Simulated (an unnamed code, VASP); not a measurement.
Two plane-wave programs on SnH2

```
Sn H
1.0
    -2.48777    2.48777    3.44647
     2.48777   -2.48777    3.44647
     2.48777    2.48777   -3.44647
Sn H
2 4
Direct
  0.75000 0.25000 0.50000
  0.00000 0.00000 0.00000
  0.44474 0.44474 0.00000
  0.19474 0.69474 0.50000
  0.30526 0.80526 0.50000
  0.55526 0.55526 0.00000
```

Alike in both runs: functional PBE; k mesh 10 × 10 × 10; occupations gaussian, width 0.01 eV; no spin polarisation.

The unnamed code relaxed the structure, and its values are those at the end. VASP's run is a single point on that final structure, the one shown.

|  | VASP | unnamed code |
| --- | --- | --- |
| version | VASP 6.6.1 | unnamed code |
| potentials or method | VASP PAW PBE potentials, release 64 (Sn_d, H) | scalar-relativistic, plane waves, PAW |
| plane-wave cutoff (eV) | 520 | 420 |
| valence electrons in the cell | 32 | 32 |

The unnamed code gave:

| Item | Value |
| --- | --- |
| gap on the k mesh at the Fermi level (eV) | 0.04 |
| least direct gap on the mesh (eV) | 0.04 |
| pressure (GPa) | 0.0 |
| rms of the force components (eV/Å) | 0.000 |

Problem. Estimate VASP's values.

Solution. gap on the k mesh at the Fermi level (eV): 0.04; least direct gap on the mesh (eV): 0.04; pressure (GPa): -0.1; rms of the force components (eV/Å): 0.003.

Run times:

- unnamed code: 12 s of wall time on 3 threads of an Arm Neoverse V1, started by `dft run input.yaml --threads 3 --pin off --max-ram 7680MiB --backend cpu --events-out ev --progress --plain --runs-dir out`.

Each run was timed once on a host shared with other jobs, which can slow it. The unnamed code's time covers its whole relaxation, of 3 steps. The unnamed code was a development build. These times show the scale of the cost.
